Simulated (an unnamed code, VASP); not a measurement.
# Two plane-wave programs on Zr

```xyz
1
Lattice="-1.7988 1.7988 1.7988 1.7988 -1.7988 1.7988 1.7988 1.7988 -1.7988" Properties=species:S:1:pos:R:3 pbc="T T T"
Zr    0.0000    0.0000    0.0000
```

Alike in both runs: task relaxation of cell and atoms; functional r2SCAN; k mesh 12 × 12 × 12; occupations fermi-dirac, width 0.05 eV; collinear spin.

|  | VASP | unnamed code |
| --- | --- | --- |
| version | VASP 6.6.1 | unnamed code |
| potentials or method | VASP PAW PBE potentials, release 64 (Zr_sv) | plane waves (500 eV) with PAW, scalar-relativistic |
| plane-wave cutoff (eV) | 600 | 500 |
| valence electrons in the cell | 12 | 12 |

```csv
,VASP,unnamed code,unnamed code less VASP
net moment per atom (μB),0.00,0.00,0.000
relaxed volume (Å³/atom),22.97,22.97,-0.004
relaxed length of the cell vector where the two differ most in proportion (Å),3.102,3.102,-0.0002
```

VASP's potentials were made for PBE, not for r2SCAN. The unnamed code's warnings: seeded moment not kept.
